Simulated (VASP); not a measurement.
# Na4TiO3 (I4/mcm) in VASP: single point with PBE

Aim: the single point of Na4TiO3 with PBE.

All numbers are computed with VASP 6.6.1; they aren't measurements. Logs are shortened: lines on timing, memory, paths and dates and some standing lists are left out, and cuts for length are marked.

## 1. The cell of the first run

Symmetry: I4/mcm, No. 140, tetragonal system. The conventional cell has a = 7.092 Å, b = 7.092 Å, c = 8.068 Å, α = 90.00°, β = 90.00°, γ = 90.00°. Na (site symmetry m) has 6 O at 2.27 to 2.81 Å and 5 Na at 2.46 to 3.00 Å and 2 Ti at 2.97 Å within 3.0 Å. Within 2.7 Å of Ti (site symmetry 4/m) lie 6 O at 2.02 to 2.67 Å. O (site symmetry m2m) has 8 Na at 2.27 to 2.81 Å and 2 Ti at 2.67 Å within 3.0 Å. Within 2.7 Å of O (site symmetry 422) lie 2 Ti at 2.02 Å.

## 2. Single point, PBE, collinear spin

Contents of INCAR:

```
SYSTEM = Na4TiO3
ALGO = Normal
EDIFF = 1E-6
ENCUT = 520
GGA = PE
ISIF = 2
ISMEAR = 0
ISPIN = 2
LASPH = .True.
LCHARG = .True.
LELF = .True.
LMAXMIX = 4
LORBIT = 11
LREAL = Auto
LVHAR = .True.
LWAVE = .False.
MAGMOM = 0 0 0 0 0 0 0 0 1 1 0 0 0 0 0 0
NBANDS = 76
NELM = 150
PREC = Accurate
SIGMA = 0.15
```

Contents of KPOINTS:

```
k-points
0
Gamma
  3 3 3
  0 0 0
```

Contents of POSCAR:

```
Na4TiO3
1.0
   -3.5460025575      3.5460025575      4.0342247649
    3.5460025575     -3.5460025575      4.0342247649
    3.5460025575      3.5460025575     -4.0342247649
Na Ti O
8 2 6
Direct
    0.3019121410      0.5028606508      0.5000000000
    0.9971393492      0.1980878590      0.5000000000
    0.0028606508      0.8019121410      0.5000000000
    0.6980878590      0.4971393492      0.5000000000
    0.8019121410      0.3019121410      0.7990514902
    0.4971393492      0.9971393492      0.7990514902
    0.1980878590      0.6980878590      0.2009485098
    0.5028606508      0.0028606508      0.2009485098
    0.5000000000      0.5000000000      0.0000000000
    0.0000000000      0.0000000000      0.0000000000
    0.3401683864      0.1598316136      0.5000000000
    0.6598316136      0.8401683864      0.5000000000
    0.8401683864      0.3401683864      0.1803367728
    0.2500000000      0.2500000000      0.0000000000
    0.7500000000      0.7500000000      0.0000000000
    0.1598316136      0.6598316136      0.8196632272
```

Potentials or basis: VASP PAW PBE potentials, release 64 (Na_pv, Ti_sv, O).

The run is started by

```
$ cat potpaw_PBE.64/Na_pv/POTCAR potpaw_PBE.64/Ti_sv/POTCAR potpaw_PBE.64/O/POTCAR > POTCAR
$ mpirun -np 1 vasp_std > vasp.out
```

OUTCAR:

```text
SYSTEM = Na4TiO3
   EDIFF = 1E-6
   ENCUT = 520
   GGA = PE
   ISIF = 2
   ISMEAR = 0
   ISPIN = 2
   LASPH = .True.
   LORBIT = 11
   LREAL = Auto
   NELM = 150
   PREC = Accurate

 ion  position               nearest neighbor table
   1  0.302  0.503  0.500-  11 2.27   2 2.46   4 2.56   7 2.64   6 2.64
   2  0.997  0.198  0.500-  11 2.27   1 2.46   3 2.56   8 2.64   5 2.64
   3  0.003  0.802  0.500-  12 2.27   4 2.46   2 2.56   7 2.64   6 2.64
   4  0.698  0.497  0.500-  12 2.27   3 2.46   1 2.56   8 2.64   5 2.64
   5  0.802  0.302  0.799-  13 2.27   6 2.46   7 2.56   4 2.64   2 2.64
   6  0.497  0.997  0.799-  13 2.27   5 2.46   8 2.56   3 2.64   1 2.64
   7  0.198  0.698  0.201-  16 2.27   8 2.46   5 2.56   3 2.64   1 2.64
   8  0.503  0.003  0.201-  16 2.27   7 2.46   6 2.56   4 2.64   2 2.64
   9  0.500  0.500  0.000-  14 2.02  15 2.02
  10  0.000  0.000  0.000-  14 2.02  15 2.02
  11  0.340  0.160  0.500-   1 2.27   2 2.27
  12  0.660  0.840  0.500-   3 2.27   4 2.27
  13  0.840  0.340  0.180-   5 2.27   6 2.27
  14  0.250  0.250  0.000-   9 2.02  10 2.02
  15  0.750  0.750  0.000-   9 2.02  10 2.02
  16  0.160  0.660  0.820-   7 2.27   8 2.27

  LATTYP: Found a body centered tetragonal cell.
 ALAT       =     7.0920051150
 C/A-ratio  =     1.1376824183

  Lattice vectors:

 A1 = (  -3.5460025575,   3.5460025575,   4.0342247649)
 A2 = (   3.5460025575,  -3.5460025575,   4.0342247649)
 A3 = (   3.5460025575,   3.5460025575,  -4.0342247649)

Analysis of symmetry for initial positions (statically):
=====================================================================
 Subroutine PRICEL returns:
 Original cell was already a primitive cell.

 Routine SETGRP: Setting up the symmetry group for a
 body centered tetragonal supercell.

 Subroutine GETGRP returns: Found 16 space group operations
 (whereof  8 operations were pure point group operations)
 out of a pool of 16 trial point group operations.

The static configuration has the point symmetry C_4h.
 The point group associated with its full space group is D_4h.

Analysis of symmetry for dynamics (positions and initial velocities):
=====================================================================
 Subroutine PRICEL returns:
 Original cell was already a primitive cell.

 Routine SETGRP: Setting up the symmetry group for a
 body centered tetragonal supercell.

 Subroutine GETGRP returns: Found 16 space group operations
 (whereof  8 operations were pure point group operations)
 out of a pool of 16 trial point group operations.

The dynamic configuration has the point symmetry C_4h.
 The point group associated with its full space group is D_4h.

Analysis of structural, dynamic, and magnetic symmetry:
=====================================================================
 Subroutine PRICEL returns:
 Original cell was already a primitive cell.

 Routine SETGRP: Setting up the symmetry group for a
 body centered tetragonal supercell.

 Subroutine GETGRP returns: Found 16 space group operations
 (whereof  8 operations were pure point group operations)
 out of a pool of 16 trial point group operations.

The overall configuration has the point symmetry C_4h.
 The point group associated with its full space group is D_4h.

 Subroutine INISYM returns: Found 16 space group operations
 (whereof  8 operations are pure point group operations),
 and found     1 'primitive' translations

----------------------------------------------------------------------------------------

                                     Primitive cell

  volume of cell :     202.9075

  direct lattice vectors                    reciprocal lattice vectors
    -3.546002558  3.546002558  4.034224765     0.000000000  0.141003846  0.123939550
     3.546002558 -3.546002558  4.034224765     0.141003846  0.000000000  0.123939550
     3.546002558  3.546002558 -4.034224765     0.141003846  0.141003846  0.000000000

  length of vectors
     6.436088698  6.436088698  6.436088698     0.187731448  0.187731448  0.199409552

  position of ions in fractional coordinates (direct lattice)
     0.301912141  0.502860651  0.500000000
     0.997139349  0.198087859  0.500000000
     0.002860651  0.801912141  0.500000000
     0.698087859  0.497139349  0.500000000
     0.801912141  0.301912141  0.799051490
     0.497139349  0.997139349  0.799051490
[... 8 lines left out ...]
     0.750000000  0.750000000  0.000000000
     0.159831614  0.659831614  0.819663227

  ion indices of the primitive-cell ions
   primitive index   ion index
                 1           1
                 2           2
                 3           3
                 4           4
                 5           5
                 6           6
[... 8 lines left out ...]
                15          15
                16          16

----------------------------------------------------------------------------------------

 KPOINTS: k-points

Automatic generation of k-mesh.
 Grid dimensions read from file:
 generate k-points for:    3    3    3

 Generating k-lattice:

  Cartesian coordinates                     Fractional coordinates (reciprocal lattice)
     0.000000000  0.047001282  0.041313183     0.333333333 -0.000000000  0.000000000
     0.047001282  0.000000000  0.041313183    -0.000000000  0.333333333  0.000000000
     0.047001282  0.047001282  0.000000000     0.000000000  0.000000000  0.333333333

  Length of vectors
     0.062577149  0.062577149  0.066469851

  Shift w.r.t. Gamma in fractional coordinates (k-lattice)
     0.000000000  0.000000000  0.000000000

 Subroutine IBZKPT returns following result:
 ===========================================

 Found      6 irreducible k-points:

 Following reciprocal coordinates:
            Coordinates               Weight
  0.000000  0.000000  0.000000      1.000000
  0.333333  0.000000  0.000000      8.000000
  0.333333  0.333333 -0.000000      8.000000
 -0.333333  0.333333  0.000000      4.000000
 -0.333333  0.333333  0.333333      4.000000
 -0.333333 -0.333333  0.333333      2.000000
   k-points           NKPTS =      6   k-points in BZ     NKDIM =      6   number of bands    NBANDS=     76
   number of dos      NEDOS =    301   number of ions     NIONS =     16
   total plane-waves  NPLWV = 110592
   dimension x,y,z NGX =    48 NGY =   48 NGZ =   48
   dimension x,y,z NGXF=    96 NGYF=   96 NGZF=   96
   ions per type =               8   2   6
   NGX,Y,Z   is equivalent  to a cutoff of  12.40, 12.40, 12.40 a.u.
   NGXF,Y,Z  is equivalent  to a cutoff of  24.80, 24.80, 24.80 a.u.
 SYSTEM =  Na4TiO3
   PREC   = accura    normal or accurate (medium, high low for compatibility)
   ISTART =      0    job   : 0-new  1-cont  2-samecut
   ICHARG =      2    charge: 1-file 2-atom 10-const
   ISPIN  =      2    spin polarized calculation?
   LNONCOLLINEAR =      F non collinear calculations
   LSORBIT =      F    spin-orbit coupling
   LASPH  =      T    aspherical Exc in radial PAW
   ENCUT  =  520.0 eV  38.22 Ry    6.18 a.u.  11.97 11.97 11.97*2*pi/ulx,y,z
   NELM   =    150;   NELMIN=  2; NELMDL= -5     # of ELM steps
   EDIFF  = 0.1E-05   stopping-criterion for ELM
   LREAL  =      T    real-space projection
   EDIFFG = 0.1E-04   stopping-criterion for IOM
   NSW    =      0    number of steps for IOM
   IBRION =     -1    ionic relax: 0-MD 1-quasi-New 2-CG
   NFREE  =      0    steps in history (QN), initial steepest desc. (CG)
   ISIF   =      2    stress and relaxation
   ISYM   =      2    0-nonsym 1-usesym 2-fastsym
   POTIM  = 0.5000    time-step for ionic-motion
   TEBEG  =    0.0;   TEEND  =   0.0 temperature during run
   PSTRESS=    0.0 pullay stress
   NELECT =     116.0000    total number of electrons
   NUPDOWN=      -1.0000    fix difference up-down
   EMIN   =  10.00;   EMAX   =-10.00  energy-range for DOS
   EFERMI =   0.00;   METHOD = LEGACY
   ISMEAR =     0;   SIGMA  =   0.15  broadening in eV -4-tet -1-fermi 0-gaus
   EFERMI_NEDOS =   21; number of points for ismear=-14 and -15
   IALGO  =     38    algorithm
   IMIX   =      4    mixing-type and parameters
     AMIX     =   0.40;   BMIX     =  1.00
     AMIX_MAG =   1.60;   BMIX_MAG =  1.00
  volume/ion in A,a.u.               =      12.68        85.58
  Fermi-wavevector in a.u.,A,eV,Ry     =   1.358714  2.567597 25.117772  1.846104
  Thomas-Fermi vector in A             =   2.485524
   LORBIT       =     11    0 simple, 1 ext, 2 COOP (PROOUT), +10 PAW based schemes
   GGA     = PE    functional components
   LHFCALC =     F    Hartree Fock is set to
   AEXX    =    0.0000 exact exchange contribution
   IVDW    =     0    specifies the selected vdW correction
   LEPSILON=     F    determine dielectric tensor
   LRPA    =     F    only Hartree local field effects (RPA)
 spin polarized calculation
 Gauss-broadening in eV      SIGMA  =   0.15
  energy-cutoff  :      520.00
  volume of cell :      202.91
 maximum number of plane-waves:      5507
   NGX = 23   NGY = 23   NGZ = 23

 number of electron     115.9999937 magnetization       3.3452613

 Free energy of the ion-electron system (eV)
  ---------------------------------------------------
  ext. energy  EPLUGINS =         0.00000000
  ---------------------------------------------------
  free energy    TOTEN  =       -73.98577431 eV

  energy without entropy =      -73.92099416  energy(sigma->0) =      -73.95338424

 E-fermi :   5.4248     XC(G=0): -10.0082

 val. band max:        5.3345121897   @ k =   0.3333   0.0000   0.0000
 cond. band min:       5.4279536164   @ k =   0.3333   0.3333  -0.0000
 fundamental gap:      0.0934414267
 Fermi energy:         5.4247997067

 spin component 1

 k-point     1 :       0.0000    0.0000    0.0000
  band No.  band energies     occupation
      1     -52.8371      1.00000
      2     -52.8360      1.00000
      3     -29.1984      1.00000
      4     -29.1528      1.00000
      5     -29.1528      1.00000
      6     -29.1513      1.00000
[... 62 lines left out ...]
     69       9.3651      0.00000
     70       9.4257      0.00000
[... 363 lines left out ...]
     69       8.6351      0.00000
     70       8.6351      0.00000
 Fermi energy:         5.4247997067

 spin component 2

 k-point     1 :       0.0000    0.0000    0.0000
  band No.  band energies     occupation
      1     -51.5246      1.00000
      2     -51.5234      1.00000
      3     -28.2125      1.00000
      4     -28.1457      1.00000
      5     -27.6799      1.00000
      6     -27.6799      1.00000
[... 62 lines left out ...]
     69       9.5425      0.00000
     70       9.8991      0.00000
[... 363 lines left out ...]
     69       8.7881      0.00000
     70       8.7882      0.00000
 [bands above 70 left out]

------------------------ aborting loop because EDIFF is reached ----------------------------------------

  FORCE on cell =-STRESS in cart. coord.  units (eV):
  Direction    XX          YY          ZZ          XY          YZ          ZX
  --------------------------------------------------------------------------------------
  -------------------------------------------------------------------------------------
  Total        0.2971470      0.2971470     -0.1407118      0.0000000      0.0000000      0.0000000
  in kB        2.3463014      2.3463014     -1.1110735      0.0000000      0.0000000      0.0000000
  external PRESSURE =       1.1938431 kB  Pullay stress =       0.0000000 kB

 VOLUME and BASIS-vectors are now :
 -----------------------------------------------------------------------------
  energy-cutoff  :      520.00
  volume of cell :      202.91
      direct lattice vectors                 reciprocal lattice vectors
    -3.546002558  3.546002558  4.034224765     0.000000000  0.141003846  0.123939550
     3.546002558 -3.546002558  4.034224765     0.141003846  0.000000000  0.123939550
     3.546002558  3.546002558 -4.034224765     0.141003846  0.141003846  0.000000000

 POSITION                                       TOTAL-FORCE (eV/Angst)
 -----------------------------------------------------------------------------------
      2.48557      1.06044      1.22952         0.004611     -0.004611      0.001951
     -1.06044      4.60644      2.80470         0.004611     -0.004611     -0.001951
      4.60644     -1.06044      1.22952        -0.004611      0.004611      0.001951
      1.06044      2.48557      2.80470        -0.004611      0.004611     -0.001951
      1.06044      4.60644      1.22952        -0.004611     -0.004611      0.001951
      4.60644      1.06044      2.80470        -0.004611     -0.004611     -0.001951
[... 8 lines left out ...]
      0.00000      0.00000      6.05134         0.000000      0.000000     -0.000000
      4.67953      1.13353     -0.00000        -0.011615     -0.011615     -0.000000
 -----------------------------------------------------------------------------------
    total drift:                                0.000000     -0.000000      0.000000

  FREE ENERGIE OF THE ION-ELECTRON SYSTEM (eV)
  ---------------------------------------------------
  free  energy   TOTEN  =       -73.9857743135 eV

  energy  without entropy=      -73.9209941574  energy(sigma->0) =      -73.95338424

 total charge

# of ion       s       p       d       tot
------------------------------------------
    1        0.095   6.002   0.000   6.097
    2        0.095   6.002   0.000   6.097
    3        0.095   6.002   0.000   6.097
    4        0.095   6.002   0.000   6.097
    5        0.095   6.002   0.000   6.097
    6        0.095   6.002   0.000   6.097
[... 8 lines left out ...]
   15        1.562   3.414   0.000   4.976
   16        1.559   3.351   0.000   4.910
--------------------------------------------------
tot         14.407  80.419   3.917  98.743

 magnetization (x)

# of ion       s       p       d       tot
------------------------------------------
    1        0.003   0.003   0.000   0.006
    2        0.003   0.003   0.000   0.006
    3        0.003   0.003   0.000   0.006
    4        0.003   0.003   0.000   0.006
    5        0.003   0.003   0.000   0.006
    6        0.003   0.003   0.000   0.006
[... 8 lines left out ...]
   15       -0.002  -0.059   0.000  -0.062
   16        0.003  -0.008   0.000  -0.004
--------------------------------------------------
tot          0.076  -0.104   2.677   2.648
```

Run time: 4.2 min. Hardware: 1 thread of AMD EPYC 9R45 (Zen 5), shared host; peak memory 0.43 GiB.

Results:

```
Free energy                                           : -73.9858 eV
Pressure                                              : 0.1 GPa
Largest force                                         : 0.016 eV/Å
Net moment                                            : 3.35 μB per cell
Site moments                                          : Na +0.01; Ti +1.37; O -0.00, -0.06 (each value once) μB
Valence electrons inside the program's atomic spheres : Na 6.10; Ti 10.19; O 4.91, 4.98 (each value once)
```

Forces in eV/Å, atoms in the order of the input:
```
Na   0.005 -0.005  0.002
Na   0.005 -0.005 -0.002
Na  -0.005  0.005  0.002
Na  -0.005  0.005 -0.002
Na  -0.005 -0.005  0.002
Na  -0.005 -0.005 -0.002
Na   0.005  0.005 -0.002
Na   0.005  0.005  0.002
Ti   0.000  0.000  0.000
Ti   0.000  0.000  0.000
O   -0.012  0.012  0.000
O    0.012 -0.012  0.000
O    0.012  0.012  0.000
O    0.000  0.000  0.000
O    0.000  0.000  0.000
O   -0.012 -0.012  0.000
```

Stress tensor (GPa, compression positive):
```
 0.23  0.00  0.00
 0.00  0.23  0.00
 0.00  0.00 -0.11
```

Caveat: the k points lie up to 0.39 Å⁻¹ apart.
